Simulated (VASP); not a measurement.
Set up this calculation in VASP 6.6.1, as the native input.

```
Task                   : single point
Functional             : revPBE
Potentials or basis    : VASP PAW PBE potentials, release 64 (Cd)
Cutoff                 : 520 eV
k mesh                 : 12 × 12 × 8
Occupations            : fermi-dirac, width 0.1 eV
Spin                   : no spin polarisation
Dipole correction      : no
Further INCAR settings : ALGO = Normal; EDIFF = 1e-07; NBANDS = 19; ISYM = 0
```

The structure of Cd lies in POSCAR:

```
Cd
1.0
   -2.0231950677      1.6998715491      1.5042544087
    1.6998715491     -2.0231950677      1.5042544087
    4.5291944196      4.5291944196     -2.0964220254
Cd
2
Direct
    0.9585899964      0.0414100036      0.0000000000
    0.7914100036      0.2085899964      0.5000000000
```

The input as run:

INCAR

```
PREC     = Accurate       # precision mode
ENCUT    = 520            # plane-wave cutoff, eV
EDIFF    = 1E-7           # SCF threshold, eV
ISMEAR   = -1             # smearing method
SIGMA    = 0.1            # smearing width, eV
LREAL    = False          # projectors in reciprocal space
LASPH    = True           # aspherical terms in the spheres
NELM     = 60             # most SCF steps
ALGO     = Normal         # electronic algorithm
ISIF     = 2              # what is computed and relaxed
LWAVE    = False          # write WAVECAR
LCHARG   = False          # write CHGCAR
GGA      = RE             # functional
NBANDS   = 19             # bands
ISYM     = 0
```

KPOINTS

```
regular mesh
0
Gamma
  12 12 8
```

Potentials or basis: VASP PAW PBE potentials, release 64 (Cd).

Command:

```console
$ cat potpaw_PBE.64/Cd/POTCAR > POTCAR
$ mpirun -np 1 vasp_std > vasp.out
```

Results of the run:

| Item | Value |
| --- | --- |
| Pressure | 0.2 GPa |
| Band gap on the k mesh | zero (bands 12 and 13 overlap by 3.82 eV) |

Caveat: the PAW data sets were made with another functional, which shifts forces and pressure a little.

Run time: 3.9 min on 1 thread of Intel(R) Xeon(R) Processor (Emerald Rapids), with other jobs on the host, peak memory 0.51 GiB.
